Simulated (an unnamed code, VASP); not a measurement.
## SnGeH in VASP and in the unnamed code

Contents of INCAR:

```
SYSTEM = SnGeH
PREC     = Accurate       ! precision mode
ENCUT    = 410            ! plane-wave cutoff, eV
EDIFF    = 1E-6           ! SCF threshold, eV
ISMEAR   = 0              ! smearing method
SIGMA    = 0.05           ! smearing width, eV
LREAL    = .False.        ! projectors in reciprocal space
LASPH    = .True.         ! aspherical terms in the spheres
NELM     = 200            ! most SCF steps
ALGO     = Normal         ! electronic algorithm
ISIF     = 2              ! what is computed and relaxed
LWAVE    = .False.        ! write WAVECAR
LCHARG   = .True.         ! write CHGCAR
ISPIN    = 2              ! spin polarisation
MAGMOM   = 0 0 1          ! initial moments
LORBIT   = 11             ! projections on sites
LDIPOL   = .True.       
IDIPOL   = 3            
DIPOL    = 0.5 0.5 0.311
GGA      = PE             ! functional
IVDW     = 12             ! dispersion correction
LELF     = .True.         ! ELF
LVHAR    = .True.       
LVACPOTAV= .True.       
NBANDS   = 26             ! bands
GGA_COMPAT= .False.      
NELMDL   = -8
```

Contents of KPOINTS:

```
regular mesh
0
Gamma
  6 6 1
  0 0 0
```

Contents of POSCAR:

```
SnGeH
1.0
    4.3384065700      0.0000000000      0.0000000000
   -2.1692032850      3.7571703016      0.0000000000
    0.0000000000      0.0000000000     18.0770936880
Ge Sn H
1 1 1
Direct
    0.3333333333      0.6666666667      0.2642622631
    0.6666666667      0.3333333333      0.2212745073
    1.0000000000      0.8888888889      0.4468137316
```

Input for the unnamed code:

```yaml
crystal:
  lattice:
    - [4.33840657, 0.0, 0.0]
    - [-2.169203285, 3.7571703016, 0.0]
    - [0.0, 0.0, 18.077093688]
  atoms:
    - { symbol: Ge, position: [0.3333333333, 0.6666666667, 0.2642622631] }
    - { symbol: Sn, position: [0.6666666667, 0.3333333333, 0.2212745073] }
    - { symbol: H, position: [1.0, 0.8888888889, 0.4468137316], spin: 1.0 }
basis:
  ecutwfc: 420
kpoints:
  mp_grid: { grid: [6, 6, 1] }
hamiltonian:
  xc: pbe
  pseudopotentials: { kind: paw, paw: { folder: soft_1 } }
  dispersion: d3bj
scf:
  occupations: { method: gaussian, width: 0.05 }
output:
  forces: true
  eigenvalues: true
  populations: true
magnetization:
  spin_polarized: true
efield:
  axis: 3
  dipole_correction: true
  ramp_width: 0.04
```

Alike in both runs: task single point; functional PBE; dispersion D3(BJ); k mesh 6 × 6 × 1; occupations gaussian, width 0.05 eV; collinear spin.

|  | VASP | unnamed code |
| --- | --- | --- |
| version | VASP 6.6.1 | unnamed code |
| potentials or method | VASP PAW PBE potentials, release 64 (Ge_d, Sn_d, H) | scalar-relativistic, plane waves, PAW |
| plane-wave cutoff (eV) | 410 | 420 |
| valence electrons in the cell | 29 | 29 |

The unnamed code gave:

```
gap on the k mesh at the Fermi level (eV)                     : 0.19
least direct gap on the mesh (eV)                             : 0.19
rms of the force components (eV/Å)                            : 0.018
net moment per atom (μB)                                      : 0.33
size of the moment on the site where the two differ most (μB) : 0.95
```

Question: What did VASP give for the same quantities?

Answer: gap on the k mesh at the Fermi level (eV): 0.19; least direct gap on the mesh (eV): 0.19; rms of the force components (eV/Å): 0.019; net moment per atom (μB): 0.33; size of the moment on the site where the two differ most (μB): 0.38.

Site moments also hang on the region over which each program counts them. Atom by atom the forces differ by 0.001 eV/Å (rms over components). The unnamed code's warnings: stability check not made.

How long it took:

- unnamed code: 35 s of wall time on 1 thread of an Arm Neoverse V2, started by `dft run input.yaml --threads 1 --pin off --max-ram 3072MiB --backend cpu --events-out ev --progress --plain --runs-dir out`.

Each run was timed once on a shared host, so it is rough. A run may also have computed things that aren't shown. The unnamed code was a development build. These times show the scale of the cost.
